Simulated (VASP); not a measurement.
# Be3Cl (P4_2/nnm) in VASP: single point with PBE

Aim: the single point of Be3Cl with PBE.

Program: VASP 6.6.1. These are calculated values, not measurements. Logs are shortened: lines on timing, memory, paths and dates and some standing lists are left out, and cuts for length are marked.

## 1. The cell of the first run

It takes space group P4_2/nnm (No. 134, tetragonal). The conventional cell has a = 3.316 Å, b = 3.316 Å, c = 8.737 Å, α = 90.00°, β = 90.00°, γ = 90.00°. Within 3.1 Å of Be (site symmetry 2/m) lie 6 Be at 2.35 to 2.48 Å and 2 Cl at 2.48 Å. Be (site symmetry -42m) has 4 Cl at 2.35 Å and 4 Be at 2.48 Å within 3.1 Å. Cl (site symmetry -42m) has 8 Be at 2.35 to 2.48 Å within 3.1 Å.

The cell was generated, and may not be a known phase.

## 2. Single point, PBE

File INCAR:

```
SYSTEM = Be3Cl
ALGO = Normal
EDIFF = 1E-6
ENCUT = 600
GGA = PE
GGA_COMPAT = .False.
ISIF = 2
ISMEAR = 0
LASPH = .True.
LCHARG = .False.
LREAL = .False.
LWAVE = .False.
NBANDS = 23
NELM = 120
PREC = Accurate
SIGMA = 0.2
```

File KPOINTS:

```
k-points
0
Gamma
  4 4 3
  0 0 0
```

File POSCAR:

```
Be3Cl
1.0
    3.3163974994      0.0000000000      0.0000000000
    0.0000000000      3.3163974994      0.0000000000
    0.0000000000      0.0000000000      8.7366058926
Be Cl
6 2
Direct
    0.7500000000      0.7500000000      0.2500000000
    0.2500000000      0.2500000000      0.2500000000
    0.7500000000      0.2500000000      0.7500000000
    0.2500000000      0.7500000000      0.7500000000
    0.0000000000      0.0000000000      0.0000000000
    0.5000000000      0.5000000000      0.5000000000
    0.0000000000      0.0000000000      0.5000000000
    0.5000000000      0.5000000000      0.0000000000
```

Potentials or basis: VASP PAW PBE potentials, release 64 (Be, Cl).

Started as:

```sh
> cat potpaw_PBE.64/Be/POTCAR potpaw_PBE.64/Cl/POTCAR > POTCAR
> mpirun -np 1 vasp_std > vasp.out
```

OUTCAR:

```text
SYSTEM = Be3Cl
   EDIFF = 1E-6
   ENCUT = 600
   GGA = PE
   ISIF = 2
   ISMEAR = 0
   LASPH = .True.
   LREAL = .False.
   NELM = 120
   PREC = Accurate

 ion  position               nearest neighbor table
   1  0.750  0.750  0.250-   2 2.35   2 2.35   2 2.35   2 2.35   8 2.48   7 2.48
   2  0.250  0.250  0.250-   1 2.35   1 2.35   1 2.35   1 2.35   8 2.48   7 2.48
   3  0.750  0.250  0.750-   4 2.35   4 2.35   4 2.35   4 2.35   8 2.48   7 2.48
   4  0.250  0.750  0.750-   3 2.35   3 2.35   3 2.35   3 2.35   8 2.48   7 2.48
   5  0.000  0.000  0.000-   8 2.35   8 2.35   8 2.35   8 2.35
   6  0.500  0.500  0.500-   7 2.35   7 2.35   7 2.35   7 2.35
   7  0.000  0.000  0.500-   6 2.35   6 2.35   6 2.35   6 2.35   1 2.48   2 2.48   3 2.48   4 2.48

   8  0.500  0.500  0.000-   5 2.35   5 2.35   5 2.35   5 2.35   1 2.48   2 2.48   3 2.48   4 2.48

  LATTYP: Found a simple tetragonal cell.
 ALAT       =     3.3163974994
 C/A-ratio  =     2.6343663250

  Lattice vectors:

 A1 = (   3.3163974994,   0.0000000000,   0.0000000000)
 A2 = (   0.0000000000,   3.3163974994,   0.0000000000)
 A3 = (   0.0000000000,   0.0000000000,   8.7366058926)

Analysis of symmetry for initial positions (statically):
=====================================================================
 Subroutine PRICEL returns:
 Original cell was already a primitive cell.

 Routine SETGRP: Setting up the symmetry group for a
 simple tetragonal supercell.

 Subroutine GETGRP returns: Found 16 space group operations
 (whereof  8 operations were pure point group operations)
 out of a pool of 16 trial point group operations.

The static configuration has the point symmetry D_2d.
 The point group associated with its full space group is D_4h.

Analysis of symmetry for dynamics (positions and initial velocities):
=====================================================================
 Subroutine PRICEL returns:
 Original cell was already a primitive cell.

 Routine SETGRP: Setting up the symmetry group for a
 simple tetragonal supercell.

 Subroutine GETGRP returns: Found 16 space group operations
 (whereof  8 operations were pure point group operations)
 out of a pool of 16 trial point group operations.

The dynamic configuration has the point symmetry D_2d.
 The point group associated with its full space group is D_4h.

 Subroutine INISYM returns: Found 16 space group operations
 (whereof  8 operations are pure point group operations),
 and found     1 'primitive' translations

----------------------------------------------------------------------------------------

                                     Primitive cell

  volume of cell :      96.0895

  direct lattice vectors                    reciprocal lattice vectors
     3.316397499  0.000000000  0.000000000     0.301532009  0.000000000  0.000000000
     0.000000000  3.316397499  0.000000000     0.000000000  0.301532009  0.000000000
     0.000000000  0.000000000  8.736605893     0.000000000  0.000000000  0.114460926

  length of vectors
     3.316397499  3.316397499  8.736605893     0.301532009  0.301532009  0.114460926

  position of ions in fractional coordinates (direct lattice)
     0.750000000  0.750000000  0.250000000
     0.250000000  0.250000000  0.250000000
     0.750000000  0.250000000  0.750000000
     0.250000000  0.750000000  0.750000000
     0.000000000  0.000000000  0.000000000
     0.500000000  0.500000000  0.500000000
     0.000000000  0.000000000  0.500000000
     0.500000000  0.500000000  0.000000000

  ion indices of the primitive-cell ions
   primitive index   ion index
                 1           1
                 2           2
                 3           3
                 4           4
                 5           5
                 6           6
                 7           7
                 8           8

----------------------------------------------------------------------------------------

 KPOINTS: k-points

Automatic generation of k-mesh.
 Grid dimensions read from file:
 generate k-points for:    4    4    3

 Generating k-lattice:

  Cartesian coordinates                     Fractional coordinates (reciprocal lattice)
     0.075383002  0.000000000  0.000000000     0.250000000  0.000000000  0.000000000
     0.000000000  0.075383002  0.000000000     0.000000000  0.250000000  0.000000000
     0.000000000  0.000000000  0.038153642     0.000000000  0.000000000  0.333333333

  Length of vectors
     0.075383002  0.075383002  0.038153642

  Shift w.r.t. Gamma in fractional coordinates (k-lattice)
     0.000000000  0.000000000  0.000000000

 Subroutine IBZKPT returns following result:
 ===========================================

 Found     12 irreducible k-points:

 Following reciprocal coordinates:
            Coordinates               Weight
  0.000000  0.000000  0.000000      1.000000
  0.250000  0.000000  0.000000      4.000000
  0.500000  0.000000  0.000000      2.000000
  0.250000  0.250000  0.000000      4.000000
  0.500000  0.250000  0.000000      4.000000
  0.500000  0.500000  0.000000      1.000000
  0.000000  0.000000  0.333333      2.000000
  0.250000  0.000000  0.333333      8.000000
  0.500000  0.000000  0.333333      4.000000
  0.250000  0.250000  0.333333      8.000000
  0.500000  0.250000  0.333333      8.000000
  0.500000  0.500000  0.333333      2.000000
   k-points           NKPTS =     12   k-points in BZ     NKDIM =     12   number of bands    NBANDS=     23
   number of dos      NEDOS =    301   number of ions     NIONS =      8
   total plane-waves  NPLWV =  54880
   dimension x,y,z NGX =    28 NGY =   28 NGZ =   70
   dimension x,y,z NGXF=    56 NGYF=   56 NGZF=  140
   ions per type =               6   2
   NGX,Y,Z   is equivalent  to a cutoff of  14.04, 14.04, 13.32 a.u.
   NGXF,Y,Z  is equivalent  to a cutoff of  28.07, 28.07, 26.64 a.u.
 SYSTEM =  Be3Cl
   PREC   = accura    normal or accurate (medium, high low for compatibility)
   ISTART =      0    job   : 0-new  1-cont  2-samecut
   ICHARG =      2    charge: 1-file 2-atom 10-const
   ISPIN  =      1    spin polarized calculation?
   LNONCOLLINEAR =      F non collinear calculations
   LSORBIT =      F    spin-orbit coupling
   LASPH  =      T    aspherical Exc in radial PAW
   ENCUT  =  600.0 eV  44.10 Ry    6.64 a.u.   6.62  6.62 17.45*2*pi/ulx,y,z
   NELM   =    120;   NELMIN=  2; NELMDL= -5     # of ELM steps
   EDIFF  = 0.1E-05   stopping-criterion for ELM
   LREAL  =      F    real-space projection
   EDIFFG = 0.1E-04   stopping-criterion for IOM
   NSW    =      0    number of steps for IOM
   IBRION =     -1    ionic relax: 0-MD 1-quasi-New 2-CG
   NFREE  =      0    steps in history (QN), initial steepest desc. (CG)
   ISIF   =      2    stress and relaxation
   ISYM   =      2    0-nonsym 1-usesym 2-fastsym
   POTIM  = 0.5000    time-step for ionic-motion
   TEBEG  =    0.0;   TEEND  =   0.0 temperature during run
   PSTRESS=    0.0 pullay stress
   NELECT =      26.0000    total number of electrons
   NUPDOWN=      -1.0000    fix difference up-down
   EMIN   =  10.00;   EMAX   =-10.00  energy-range for DOS
   EFERMI =   0.00;   METHOD = LEGACY
   ISMEAR =     0;   SIGMA  =   0.20  broadening in eV -4-tet -1-fermi 0-gaus
   EFERMI_NEDOS =   21; number of points for ismear=-14 and -15
   IALGO  =     38    algorithm
   IMIX   =      4    mixing-type and parameters
     AMIX     =   0.40;   BMIX     =  1.00
     AMIX_MAG =   1.60;   BMIX_MAG =  1.00
  volume/ion in A,a.u.               =      12.01        81.06
  Fermi-wavevector in a.u.,A,eV,Ry     =   1.058865  2.000965 15.254789  1.121195
  Thomas-Fermi vector in A             =   2.194190
   LORBIT       =      0    0 simple, 1 ext, 2 COOP (PROOUT), +10 PAW based schemes
   GGA     = PE    functional components
   LHFCALC =     F    Hartree Fock is set to
   AEXX    =    0.0000 exact exchange contribution
   IVDW    =     0    specifies the selected vdW correction
   LEPSILON=     F    determine dielectric tensor
   LRPA    =     F    only Hartree local field effects (RPA)
 non-spin polarized calculation
 Gauss-broadening in eV      SIGMA  =   0.20
  energy-cutoff  :      600.00
  volume of cell :       96.09
 maximum number of plane-waves:      3235
 NGX is ok and might be reduce to    28

 number of electron      26.0000002 magnetization

 Free energy of the ion-electron system (eV)
  ---------------------------------------------------
  ext. energy  EPLUGINS =         0.00000000
  ---------------------------------------------------
  free energy    TOTEN  =       -20.77601839 eV

  energy without entropy =      -20.72295250  energy(sigma->0) =      -20.74948544

 E-fermi :   6.6819     XC(G=0): -10.0552

 val. band max:        6.5944290373   @ k =   0.5000   0.5000   0.3333
 cond. band min:       6.6910894503   @ k =   0.2500   0.0000   0.3333
 fundamental gap:      0.0966604129
 Fermi energy:         6.6818980884

 k-point     1 :       0.0000    0.0000    0.0000
  band No.  band energies     occupation
      1     -12.7426      2.00000
      2     -12.6864      2.00000
      3      -3.2902      2.00000
      4      -1.8013      2.00000
      5       0.1411      2.00000
      6       0.1411      2.00000
[... 15 lines left out ...]
     22      12.0858      0.00000
     23      12.2503      0.00000

 k-point     2 :       0.2500    0.0000    0.0000
  band No.  band energies     occupation
      1     -12.4900      2.00000
      2     -12.4470      2.00000
      3      -2.7160      2.00000
      4      -1.9591      2.00000
      5      -1.8516      2.00000
      6      -1.4216      2.00000
[... 15 lines left out ...]
     22      11.4276      0.00000
     23      12.6656      0.00000
[... 232 lines left out ...]
     22      11.3550      0.00000
     23      12.3006      0.00000

 k-point    12 :       0.5000    0.5000    0.3333
  band No.  band energies     occupation
      1     -11.6519      2.00000
      2     -11.6300      2.00000
      3      -2.4831      2.00000
      4      -2.4831      2.00000
      5      -2.3626      2.00000
      6      -2.3626      2.00000
[... 15 lines left out ...]
     22      11.8661      0.00000
     23      12.9646      0.00000

------------------------ aborting loop because EDIFF is reached ----------------------------------------

  FORCE on cell =-STRESS in cart. coord.  units (eV):
  Direction    XX          YY          ZZ          XY          YZ          ZX
  --------------------------------------------------------------------------------------
  -------------------------------------------------------------------------------------
  Total        0.0649839      0.0649839      0.1645672      0.0000000      0.0000000      0.0000000
  in kB        1.0835294      1.0835294      2.7439616      0.0000000      0.0000000      0.0000000
  external PRESSURE =       1.6370068 kB  Pullay stress =       0.0000000 kB

 VOLUME and BASIS-vectors are now :
 -----------------------------------------------------------------------------
  energy-cutoff  :      600.00
  volume of cell :       96.09
      direct lattice vectors                 reciprocal lattice vectors
     3.316397499  0.000000000  0.000000000     0.301532009  0.000000000  0.000000000
     0.000000000  3.316397499  0.000000000     0.000000000  0.301532009  0.000000000
     0.000000000  0.000000000  8.736605893     0.000000000  0.000000000  0.114460926

 POSITION                                       TOTAL-FORCE (eV/Angst)
 -----------------------------------------------------------------------------------
      2.48730      2.48730      2.18415         0.000000      0.000000      0.000000
      0.82910      0.82910      2.18415        -0.000000      0.000000      0.000000
      2.48730      0.82910      6.55245        -0.000000      0.000000      0.000000
      0.82910      2.48730      6.55245        -0.000000      0.000000     -0.000000
      0.00000      0.00000      0.00000         0.000000     -0.000000     -0.000000
      1.65820      1.65820      4.36830         0.000000     -0.000000     -0.000000
      0.00000      0.00000      4.36830         0.000000     -0.000000     -0.000000
      1.65820      1.65820      0.00000         0.000000      0.000000     -0.000000
 -----------------------------------------------------------------------------------
    total drift:                                0.000000      0.000000     -0.000000

  FREE ENERGIE OF THE ION-ELECTRON SYSTEM (eV)
  ---------------------------------------------------
  free  energy   TOTEN  =       -20.7760183890 eV

  energy  without entropy=      -20.7229524952  energy(sigma->0) =      -20.74948544
```

Wall time 39 s (1 thread of Intel Xeon 8481C, shared host); peak memory 0.22 GiB.

Results:

- Free energy: -20.7760 eV
- Pressure: 0.2 GPa
- Band gap on the k mesh: zero (bands 13 and 14 overlap by 2.19 eV)

Stress tensor (GPa, compression positive):
```
0.11 0.00 0.00
0.00 0.11 0.00
0.00 0.00 0.27
```

Caveat: the k points lie up to 0.47 Å⁻¹ apart, too coarse for converged energies and pressures of a metal.

The gap in the log of VASP goes by the Fermi energy; the results here count the filled bands.